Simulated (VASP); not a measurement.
# W3Br (Fm-3m) in VASP: further runs

The runs below take W3Br through single point, with PBE.

All numbers are computed with VASP 6.6.1; they aren't measurements. Logs are shortened: lines on timing, memory, paths and dates and some standing lists are left out, and cuts for length are marked.

## Step 1: The cell of the first run

It takes space group Fm-3m (No. 225, cubic). Conventional cell: a = 6.458 Å, b = 6.458 Å, c = 6.458 Å, α = 90.00°, β = 90.00°, γ = 90.00°. W (site symmetry m-3m) has 8 W at 2.80 Å and 6 Br at 3.23 Å within 3.7 Å. W (site symmetry -43m) has 10 W at 2.80 to 3.23 Å and 4 Br at 2.80 Å within 3.7 Å. Within 3.7 Å of Br (site symmetry m-3m) lie 14 W at 2.80 to 3.23 Å.

The cell was generated, and may not be a known phase.

## Step 2: Single point, PBE

File INCAR:

```
  PREC = Accurate
  ENCUT = 500
  EDIFF = 1E-6
  ISMEAR = 0
  SIGMA = 0.2
  LREAL = F
  LASPH = T
  NELM = 120
  ALGO = Normal
  ISIF = 2
  LWAVE = F
  LCHARG = T
  GGA = PE
  LELF = T
  LVHAR = T
  NBANDS = 32
  GGA_COMPAT = F
```

File KPOINTS:

```
Automatic mesh
0
Gamma
  5 5 5
```

File POSCAR:

```
W3Br
1.0
    0.0000000000      3.2291168350      3.2291168350
    3.2291168350      0.0000000000      3.2291168350
    3.2291168350      3.2291168350      0.0000000000
W Br
3 1
Direct
    0.0000000000      0.0000000000      0.0000000000
    0.2500000000      0.2500000000      0.2500000000
    0.7500000000      0.7500000000      0.7500000000
    0.5000000000      0.5000000000      0.5000000000
```

Potentials or basis: VASP PAW PBE potentials, release 64 (W_sv, Br).

Command:

```sh
> cat potpaw_PBE.64/W_sv/POTCAR potpaw_PBE.64/Br/POTCAR > POTCAR
> mpirun -np 1 vasp_std > vasp.out
```

OUTCAR:

```text
PREC = Accurate
   ENCUT = 500
   EDIFF = 1E-6
   ISMEAR = 0
   LREAL = F
   LASPH = T
   NELM = 120
   ISIF = 2
   GGA = PE

 ion  position               nearest neighbor table
   1  0.000  0.000  0.000-   3 2.80   3 2.80   2 2.80   3 2.80   2 2.80   2 2.80   3 2.80   2 2.80

   2  0.250  0.250  0.250-   1 2.80   1 2.80   1 2.80   4 2.80   4 2.80   4 2.80   1 2.80   4 2.80
                             3 3.23   3 3.23   3 3.23   3 3.23   3 3.23   3 3.23
   3  0.750  0.750  0.750-   4 2.80   4 2.80   1 2.80   4 2.80   1 2.80   1 2.80   4 2.80   1 2.80
                             2 3.23   2 3.23   2 3.23   2 3.23   2 3.23   2 3.23
   4  0.500  0.500  0.500-   2 2.80   2 2.80   2 2.80   3 2.80   3 2.80   3 2.80   2 2.80   3 2.80

  LATTYP: Found a face centered cubic cell.
 ALAT       =     6.4582336700

  Lattice vectors:

 A1 = (   0.0000000000,   3.2291168350,   3.2291168350)
 A2 = (   3.2291168350,   0.0000000000,   3.2291168350)
 A3 = (   3.2291168350,   3.2291168350,   0.0000000000)

Analysis of symmetry for initial positions (statically):
=====================================================================
 Subroutine PRICEL returns:
 Original cell was already a primitive cell.

 Routine SETGRP: Setting up the symmetry group for a
 face centered cubic supercell.

 Subroutine GETGRP returns: Found 48 space group operations
 (whereof 48 operations were pure point group operations)
 out of a pool of 48 trial point group operations.

The static configuration has the point symmetry O_h .

Analysis of symmetry for dynamics (positions and initial velocities):
=====================================================================
 Subroutine PRICEL returns:
 Original cell was already a primitive cell.

 Routine SETGRP: Setting up the symmetry group for a
 face centered cubic supercell.

 Subroutine GETGRP returns: Found 48 space group operations
 (whereof 48 operations were pure point group operations)
 out of a pool of 48 trial point group operations.

The dynamic configuration has the point symmetry O_h .

 Subroutine INISYM returns: Found 48 space group operations
 (whereof 48 operations are pure point group operations),
 and found     1 'primitive' translations

[... 77 lines left out ...]
   ISPIN  =      1    spin polarized calculation?
   LNONCOLLINEAR =      F non collinear calculations
   LSORBIT =      F    spin-orbit coupling
   LASPH  =      T    aspherical Exc in radial PAW
   ENCUT  =  500.0 eV  36.75 Ry    6.06 a.u.   8.33  8.33  8.33*2*pi/ulx,y,z
   NELM   =    120;   NELMIN=  2; NELMDL= -5     # of ELM steps
   EDIFF  = 0.1E-05   stopping-criterion for ELM
   LREAL  =      F    real-space projection
   EDIFFG = 0.1E-04   stopping-criterion for IOM
   NSW    =      0    number of steps for IOM
   IBRION =     -1    ionic relax: 0-MD 1-quasi-New 2-CG
   NFREE  =      0    steps in history (QN), initial steepest desc. (CG)
   ISIF   =      2    stress and relaxation
   ISYM   =      2    0-nonsym 1-usesym 2-fastsym
   POTIM  = 0.5000    time-step for ionic-motion
   TEBEG  =    0.0;   TEEND  =   0.0 temperature during run
   PSTRESS=    0.0 pullay stress
   NELECT =      49.0000    total number of electrons
   NUPDOWN=      -1.0000    fix difference up-down
   EMIN   =  10.00;   EMAX   =-10.00  energy-range for DOS
   EFERMI =   0.00;   METHOD = LEGACY
   ISMEAR =     0;   SIGMA  =   0.20  broadening in eV -4-tet -1-fermi 0-gaus
   EFERMI_NEDOS =   21; number of points for ismear=-14 and -15
   IALGO  =     38    algorithm
   IMIX   =      4    mixing-type and parameters
     AMIX     =   0.40;   BMIX     =  1.00
     AMIX_MAG =   1.60;   BMIX_MAG =  1.00
  volume/ion in A,a.u.               =      16.84       113.61
  Fermi-wavevector in a.u.,A,eV,Ry     =   1.472470  2.782565 29.499712  2.168168
  Thomas-Fermi vector in A             =   2.587481
   LORBIT       =      0    0 simple, 1 ext, 2 COOP (PROOUT), +10 PAW based schemes
   GGA     = PE    functional components
   LHFCALC =     F    Hartree Fock is set to
   AEXX    =    0.0000 exact exchange contribution
   IVDW    =     0    specifies the selected vdW correction
   LEPSILON=     F    determine dielectric tensor
   LRPA    =     F    only Hartree local field effects (RPA)
 non-spin polarized calculation
 Gauss-broadening in eV      SIGMA  =   0.20
  energy-cutoff  :      500.00
  volume of cell :       67.34
 maximum number of plane-waves:      1736
 NGX is ok and might be reduce to    36

 number of electron      48.9999998 magnetization

 Free energy of the ion-electron system (eV)
  ---------------------------------------------------
  ext. energy  EPLUGINS =         0.00000000
  ---------------------------------------------------
  free energy    TOTEN  =       -35.40776378 eV

  energy without entropy =      -35.31612361  energy(sigma->0) =      -35.36194370

 E-fermi :  10.3066     XC(G=0): -12.8742

 val. band max:       10.2858323958   @ k =  -0.4000   0.4000   0.2000
 cond. band min:      10.4509127404   @ k =   0.2000   0.0000   0.0000
 fundamental gap:      0.1650803446
 Fermi energy:        10.3065770527

 k-point     1 :       0.0000    0.0000    0.0000
  band No.  band energies     occupation
      1     -63.7294      2.00000
      2     -63.6874      2.00000
      3     -63.5250      2.00000
      4     -28.0710      2.00000
      5     -28.0710      2.00000
      6     -28.0710      2.00000
[... 339 lines left out ...]
     31      13.6351      0.00000
     32      14.1146      0.00000

------------------------ aborting loop because EDIFF is reached ----------------------------------------

  FORCE on cell =-STRESS in cart. coord.  units (eV):
  Direction    XX          YY          ZZ          XY          YZ          ZX
  --------------------------------------------------------------------------------------
  -------------------------------------------------------------------------------------
  Total        0.1245408      0.1245408      0.1245408      0.0000000      0.0000000      0.0000000
  in kB        2.9630631      2.9630631      2.9630631      0.0000000      0.0000000      0.0000000
  external PRESSURE =       2.9630631 kB  Pullay stress =       0.0000000 kB

 VOLUME and BASIS-vectors are now :
 -----------------------------------------------------------------------------
  energy-cutoff  :      500.00
  volume of cell :       67.34
      direct lattice vectors                 reciprocal lattice vectors
     0.000000000  3.229116835  3.229116835    -0.154841099  0.154841099  0.154841099
     3.229116835  0.000000000  3.229116835     0.154841099 -0.154841099  0.154841099
     3.229116835  3.229116835  0.000000000     0.154841099  0.154841099 -0.154841099

 POSITION                                       TOTAL-FORCE (eV/Angst)
 -----------------------------------------------------------------------------------
      0.00000      0.00000      0.00000         0.000000     -0.000000     -0.000000
      1.61456      1.61456      1.61456        -0.000000     -0.000000     -0.000000
      4.84368      4.84368      4.84368         0.000000      0.000000      0.000000
      3.22912      3.22912      3.22912         0.000000     -0.000000     -0.000000
 -----------------------------------------------------------------------------------
    total drift:                                0.000000      0.000000      0.000000

  FREE ENERGIE OF THE ION-ELECTRON SYSTEM (eV)
  ---------------------------------------------------
  free  energy   TOTEN  =       -35.4077637832 eV

  energy  without entropy=      -35.3161236116  energy(sigma->0) =      -35.36194370
```

OSZICAR:

```text
N       E                     dE             d eps       ncg     rms          rms(c)
DAV:   1     0.560384794646E+03    0.56038E+03   -0.25938E+04   640   0.164E+03
DAV:   2    -0.547879887177E+01   -0.56586E+03   -0.54617E+03   680   0.517E+02
DAV:   3    -0.360625158582E+02   -0.30584E+02   -0.28929E+02   792   0.112E+02
DAV:   4    -0.368453852129E+02   -0.78287E+00   -0.76938E+00   672   0.176E+01
DAV:   5    -0.368619962568E+02   -0.16611E-01   -0.16597E-01   832   0.236E+00    0.369E+01
DAV:   6    -0.357794841522E+02    0.10825E+01   -0.24341E+00   784   0.134E+01    0.198E+01
DAV:   7    -0.359467460215E+02   -0.16726E+00   -0.37912E+00   696   0.144E+01    0.830E+00
DAV:   8    -0.354170451023E+02    0.52970E+00   -0.19706E+00   696   0.948E+00    0.503E+00
DAV:   9    -0.354190890111E+02   -0.20439E-02   -0.13759E-01   744   0.352E+00    0.298E+00
DAV:  10    -0.354076344078E+02    0.11455E-01   -0.32792E-02   728   0.200E+00    0.163E-01
DAV:  11    -0.354077879953E+02   -0.15359E-03   -0.23369E-03   768   0.304E-01    0.816E-02
DAV:  12    -0.354077857003E+02    0.22951E-05   -0.31734E-05   704   0.427E-02    0.837E-02
DAV:  13    -0.354077635779E+02    0.22122E-04   -0.14507E-05   808   0.419E-02    0.994E-03
DAV:  14    -0.354077637832E+02   -0.20532E-06   -0.68730E-07   400   0.844E-03
   1 F= -.35407764E+02 E0= -.35361944E+02  d E =-.916402E-01
```

Wall time 52 s (1 thread of Intel Xeon 8481C, shared host); peak memory 0.21 GiB.

What came out:

```
Free energy            : -35.4078 eV
Pressure               : 0.3 GPa
Band gap on the k mesh : zero (an odd number of electrons rules out a gap without spin polarisation)
```

Levels at points of the mesh, in eV from the Fermi level:
| k point | band 23 | band 24 | band 25 | band 26 | band 27 | band 28 |
| --- | --- | --- | --- | --- | --- | --- |
| (0.00, 0.00, 0.00) | 0.98 | 0.98 | 0.98 | 1.27 | 1.27 | 1.27 |

Caveat: spin-orbit coupling is left out, which moves the levels of the heavy elements.

## Step 3: Single point, PBE

File INCAR:

```
SYSTEM = W3Br
PREC     = Accurate       ! precision mode
ENCUT    = 500            ! plane-wave cutoff, eV
EDIFF    = 1E-6           ! SCF threshold, eV
ISMEAR   = 0              ! smearing method
SIGMA    = 0.2            ! smearing width, eV
LREAL    = .FALSE.        ! projectors in reciprocal space
LASPH    = .TRUE.         ! aspherical terms in the spheres
NELM     = 120            ! most SCF steps
ALGO     = Normal         ! electronic algorithm
ISIF     = 2              ! what is computed and relaxed
LWAVE    = .FALSE.        ! write WAVECAR
LCHARG   = .FALSE.        ! write CHGCAR
GGA      = PE             ! functional
NBANDS   = 32             ! bands
GGA_COMPAT= .FALSE.
```

File KPOINTS:

```
Automatic mesh
0
G
  5 5 5
  0 0 0
```

File POSCAR:

```
W3Br
1.0
    0.0000000000      3.2297863224      3.2297863224
    3.2297863224      0.0000000000      3.2297863224
    3.2297863224      3.2297863224      0.0000000000
W Br
3 1
Direct
    0.7500000000      0.7500000000      0.7500000000
    0.5000000000      0.5000000000      0.5000000000
    0.2500000000      0.2500000000      0.2500000000
    0.0000000000      0.0000000000      0.0000000000
```

Potentials or basis: VASP PAW PBE potentials, release 64 (W_sv, Br).

Command:

```sh
> cat potpaw_PBE.64/W_sv/POTCAR potpaw_PBE.64/Br/POTCAR > POTCAR
> mpirun -np 1 vasp_std > vasp.out
```

OUTCAR:

```text
SYSTEM = W3Br
   PREC = Accurate
   ENCUT = 500
   EDIFF = 1E-6
   ISMEAR = 0
   LREAL = .FALSE.
   LASPH = .TRUE.
   NELM = 120
   ISIF = 2
   GGA = PE

 ion  position               nearest neighbor table
   1  0.750  0.750  0.750-   2 2.80   4 2.80   2 2.80   2 2.80   2 2.80   4 2.80   4 2.80   4 2.80
                             3 3.23   3 3.23   3 3.23   3 3.23   3 3.23   3 3.23
   2  0.500  0.500  0.500-   1 2.80   3 2.80   3 2.80   3 2.80   3 2.80   1 2.80   1 2.80   1 2.80

   3  0.250  0.250  0.250-   2 2.80   4 2.80   4 2.80   4 2.80   4 2.80   2 2.80   2 2.80   2 2.80
                             1 3.23   1 3.23   1 3.23   1 3.23   1 3.23   1 3.23
   4  0.000  0.000  0.000-   1 2.80   3 2.80   1 2.80   1 2.80   1 2.80   3 2.80   3 2.80   3 2.80
[... 536 lines left out ...]
  -------------------------------------------------------------------------------------
  Total        0.0712578      0.0712578      0.0712578      0.0000000      0.0000000     -0.0000000
  in kB        1.6943050      1.6943050      1.6943050      0.0000000      0.0000000     -0.0000000
  external PRESSURE =       1.6943050 kB  Pullay stress =       0.0000000 kB

 VOLUME and BASIS-vectors are now :
 -----------------------------------------------------------------------------
  energy-cutoff  :      500.00
  volume of cell :       67.38
      direct lattice vectors                 reciprocal lattice vectors
     0.000000000  3.229786322  3.229786322    -0.154809003  0.154809003  0.154809003
     3.229786322  0.000000000  3.229786322     0.154809003 -0.154809003  0.154809003
     3.229786322  3.229786322  0.000000000     0.154809003  0.154809003 -0.154809003

 POSITION                                       TOTAL-FORCE (eV/Angst)
 -----------------------------------------------------------------------------------
      4.84468      4.84468      4.84468        -0.000000      0.000000      0.000000
      3.22979      3.22979      3.22979         0.000000      0.000000     -0.000000
      1.61489      1.61489      1.61489        -0.000000     -0.000000      0.000000
      0.00000      0.00000      0.00000         0.000000      0.000000     -0.000000
 -----------------------------------------------------------------------------------
    total drift:                                0.000000      0.000000      0.000000

  FREE ENERGIE OF THE ION-ELECTRON SYSTEM (eV)
  ---------------------------------------------------
  free  energy   TOTEN  =       -35.4078951573 eV

  energy  without entropy=      -35.3161632718  energy(sigma->0) =      -35.36202921
```

stdout:

```text
POSCAR found type information on POSCAR W Br
 POSCAR found :  2 types and       4 ions
 scaLAPACK will be used
 LDA part: xc-table for (Slater+PW92), standard interpolation
 POSCAR, INCAR and KPOINTS ok, starting setup
 FFT: planning ... GRIDC
 FFT: planning ... GRID_SOFT
 FFT: planning ... GRID
 WAVECAR not read
 entering main loop
```

Run time: 31 s. Hardware: 1 thread of Intel Xeon 8481C, shared host; peak memory 0.21 GiB.

What came out:

| Quantity | Value |
| --- | --- |
| Free energy | -35.4079 eV |
| Pressure | 0.2 GPa |
| Band gap on the k mesh | zero (an odd number of electrons rules out a gap without spin polarisation) |

Caveat: spin-orbit coupling is left out, which moves the levels of the heavy elements.

The gap in the log of VASP goes by the Fermi energy; the results here count the filled bands.